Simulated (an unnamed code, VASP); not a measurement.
Two plane-wave programs on CdS3

The input INCAR:

```
SYSTEM = CdS3
ALGO = Normal ; EDIFF = 1E-7
EDIFFG = -0.01 ; ENCUT = 500
GGA = PE ; GGA_COMPAT = .FALSE.
IBRION = 2 ; ISIF = 3
ISMEAR = 0 ; LASPH = .TRUE.
LCHARG = .FALSE. ; LREAL = .FALSE.
LWAVE = .FALSE. ; NELM = 120
NELMIN = 4 ; NSW = 100
PREC = Accurate ; SIGMA = 0.1
```

KPOINTS

```
k-points
0
G
  6 6 10
  0 0 0
```

Contents of POSCAR:

```
CdS3
1.0
    7.0482247889      0.0000000000      0.0000000000
   -3.5241123944      6.1039417188      0.0000000000
    0.0000000000      0.0000000000      3.5681572999
Cd S
2 6
Direct
    0.6666666667      0.3333333333      0.2500000000
    0.3333333333      0.6666666667      0.7500000000
    0.1554202178      0.3108404355      0.2500000000
    0.8445797822      0.1554202178      0.7500000000
    0.6891595645      0.8445797822      0.2500000000
    0.8445797822      0.6891595645      0.7500000000
    0.1554202178      0.8445797822      0.2500000000
    0.3108404355      0.1554202178      0.7500000000
```

Input for the unnamed code:

```yaml
crystal:
  lattice:
    - [7.0482247889, 0.0, 0.0]
    - [-3.5241123944, 6.1039417188, 0.0]
    - [0.0, 0.0, 3.5681572999]
  atoms:
    - { symbol: Cd, position: [0.6666666667, 0.3333333333, 0.25] }
    - { symbol: Cd, position: [0.3333333333, 0.6666666667, 0.75] }
    - { symbol: S, position: [0.1554202178, 0.3108404355, 0.25] }
    - { symbol: S, position: [0.8445797822, 0.1554202178, 0.75] }
    - { symbol: S, position: [0.6891595645, 0.8445797822, 0.25] }
    - { symbol: S, position: [0.8445797822, 0.6891595645, 0.75] }
    - { symbol: S, position: [0.1554202178, 0.8445797822, 0.25] }
    - { symbol: S, position: [0.3108404355, 0.1554202178, 0.75] }
basis:
  ecutwfc: 420
kpoints:
  mp_grid: { grid: [6, 6, 10] }
hamiltonian:
  xc: pbe
scf:
  occupations: { method: gaussian, width: 0.1 }
output:
  forces: true
  stress: true
  eigenvalues: true
relax:
  adjacent_minimum: "off"
  f_tol: 0.01
  max_steps: 80
  cell: { stress_tol: 0.05 }
```

Change from the starting cell: species swapped into the PrBr3 type (P6_3/m, No. 176).

Alike in both runs: task relaxation of cell and atoms; functional PBE; k mesh 6 × 6 × 10; occupations gaussian, width 0.1 eV; no spin polarisation.

|  | VASP | unnamed code |
| --- | --- | --- |
| version | VASP 6.6.1 | unnamed code |
| potentials or method | VASP PAW PBE potentials, release 64 (Cd, S) | scalar-relativistic, plane waves, PAW |
| plane-wave cutoff (eV) | 500 | 420 |
| valence electrons in the cell | 60 | 76 |

```csv
,VASP,unnamed code,unnamed code less VASP
"gap on the k mesh at the Fermi level, each at its own relaxed structure (eV)",none,none,-
relaxed volume (Å³/atom),19.25,19.21,-0.038
relaxed length of the cell vector where the two differ most in proportion (Å),7.104,7.098,-0.0058
```

A gap of «none» marks a metal or a gap that the smearing closes. VASP's potentials hold 60 valence electrons a cell and the unnamed code's 76, so a difference there can come from the potentials and not from the codes.

Run times:

|  | unnamed code | VASP |
| --- | --- | --- |
| wall time | 150 s | not given |
| run on | 1 thread | 1 core |
| processor | Arm Neoverse N1 | Intel Xeon Platinum 8259CL (Skylake/Cascade Lake) |
| launch command | `dft run input.yaml --threads 1 --pin off --max-ram 2560MiB --backend cpu --events-out ev --progress --plain --runs-dir out` | `mpirun -np 1 vasp_std > vasp.out` |

Each time is that of a single run on a shared host, so it is rough. The unnamed code's time covers its whole relaxation, of 4 steps. The unnamed code was a development build. These times show the scale of the cost.
